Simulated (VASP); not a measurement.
BaTiO3: single point with r2SCAN

Crystal: BaTiO3.

```xyz
5
Lattice="3.9722 0.0000 0.0000 0.0000 3.9722 0.0000 0.0000 0.0000 4.1128" Properties=species:S:1:pos:R:3 pbc="T T T"
Ba    0.0000    0.0000   -0.0181
Ti    1.9861    1.9861    1.9638
O     1.9861    1.9861    0.1423
O     1.9861    0.0000    2.1290
O     0.0000    1.9861    2.1290
```

```json
{
  "Program": "VASP 6.6.1",
  "Task": "single point",
  "Functional": "r2SCAN",
  "Potentials or basis": "VASP PAW PBE potentials, release 64 (Ba_sv, Ti_sv, O)",
  "Cutoff": "520 eV",
  "k mesh": "8 × 8 × 8",
  "Occupations": "gaussian, width 0.02 eV",
  "Spin": "no spin polarisation"
}
```

```yaml
Pressure: 1.9 GPa
Largest_force: 0.166 eV/Å
Band_gap_on_the_k_mesh: 2.21 eV (least direct gap 2.71 eV)
```

Forces in eV/Å, atoms in the order of the input:
```
Ba   0.000  0.000  0.030
Ti   0.000  0.000  0.166
O    0.000  0.000 -0.159
O    0.000  0.000 -0.018
O    0.000  0.000 -0.018
```

Stress tensor (GPa, compression positive):
```
1.87 0.00 0.00
0.00 1.87 0.00
0.00 0.00 2.04
```

Levels at points of the mesh, in eV from the valence-band top:
```tsv
k point	band 16	band 17	band 18	band 19	band 20	band 21	band 22	band 23	band 24	band 25
(0.00, 0.00, 0.00)	-1.61	-1.32	-0.73	-0.50	-0.50	2.21	2.69	2.69	4.38	4.56
(0.50, 0.00, 0.00)	-2.01	-1.95	-1.72	-1.41	-1.22	2.79	3.90	3.98	4.46	6.14
(0.50, 0.50, 0.00)	-2.96	-2.02	-1.13	-1.13	-0.07	4.01	4.01	4.39	4.77	8.12
(0.00, 0.00, 0.50)	-2.13	-2.05	-2.03	-0.77	-0.77	2.34	3.90	3.90	4.37	6.41
(0.50, 0.00, 0.50)	-2.69	-1.87	-1.10	-1.04	-0.42	3.92	3.94	4.25	5.25	7.83
(0.50, 0.50, 0.50)	-2.60	-2.60	-0.34	-0.34	0.00	4.50	4.50	4.59	6.83	7.19
```

Wall time 8.7 min on 1 thread of Intel(R) Xeon(R) Processor (Emerald Rapids), with other jobs on the host, peak memory 0.27 GiB.

Caveat: the PAW data sets were made with another functional, which shifts forces and pressure a little; spin-orbit coupling is left out, which moves the levels of the heavy elements. A k mesh can miss the band edges.
